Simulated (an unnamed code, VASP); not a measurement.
**NbAs in VASP and in the unnamed code**

POSCAR

```
NbAs
1.0
   -1.7541476524      1.7541476524      5.9357547238
    1.7541476524     -1.7541476524      5.9357547238
    1.7541476524      1.7541476524     -5.9357547238
Nb As
2 2
Direct
    0.0000000000      0.0000000000      0.0000000000
    0.7500000000      0.2500000000      0.5000000000
    0.4160000000      0.4160000000      0.0000000000
    0.1660000000      0.6660000000      0.5000000000
```

File INCAR.step1:

```
SYSTEM = NbAs
  ALGO = Normal
  EDIFF = 1E-4
  ENCUT = 520
  GGA = PE
  ISMEAR = 1
  LASPH = .TRUE.
  LCHARG = .FALSE.
  LREAL = .FALSE.
  LWAVE = .TRUE.
  NBANDS = 26
  NELM = 60
  PREC = Accurate
  SIGMA = 0.1
```

The input INCAR.step2:

```
SYSTEM = NbAs
  ALGO = Normal
  EDIFF = 1E-6
  ENCUT = 520
  ISIF = 2
  ISMEAR = 1
  ISTART = 1
  LASPH = .TRUE.
  LCHARG = .FALSE.
  LMIXTAU = .TRUE.
  LREAL = .FALSE.
  LWAVE = .FALSE.
  METAGGA = R2SCAN
  NBANDS = 26
  NELM = 60
  PREC = Accurate
  SIGMA = 0.1
```

The input KPOINTS:

```
k-points
0
G
  11 11 11
  0 0 0
```

Input for the unnamed code:

```yaml
crystal:
  lattice:
    - [-1.754147652408915, 1.754147652408915, 5.935754723798745]
    - [1.754147652408915, -1.754147652408915, 5.935754723798745]
    - [1.754147652408915, 1.754147652408915, -5.935754723798745]
  atoms:
    - { symbol: Nb, position: [0.0, 0.0, 0.0] }
    - { symbol: Nb, position: [0.75, 0.25, 0.5] }
    - { symbol: As, position: [0.416, 0.416, 0.0] }
    - { symbol: As, position: [0.166, 0.666, 0.5] }
basis:
  ecutwfc: 600.0
kpoints:
  mp_grid:
    grid: [11, 11, 11]
hamiltonian:
  xc: r2scan
scf:
  occupations:
    method: methfessel_paxton
    width: 0.1
output:
  stress: true
```

Alike in both runs: task single point; functional r2SCAN; k mesh 11 × 11 × 11; occupations methfessel-paxton of order 1, width 0.1 eV; no spin polarisation.

|  | VASP | unnamed code |
| --- | --- | --- |
| version | VASP 6.6.1 | unnamed code |
| potentials or method | VASP PAW PBE potentials, release 64 (Nb_sv, As), cutoff 520 eV | plane waves, PAW |
| valence electrons in the cell | 36 | 56 |

|  | VASP | unnamed code | unnamed code less VASP |
| --- | --- | --- | --- |
| pressure (GPa) | -6.1 | -6.0 | +0.10 |
| traceless stress, the component that is largest in VASP (GPa) | 1.58 | 1.59 | +0.010 |

VASP's potentials were made for PBE, not for r2SCAN. VASP's potentials hold 36 valence electrons a cell and the unnamed code's 56, so a difference there can come from the potentials and not from the codes.
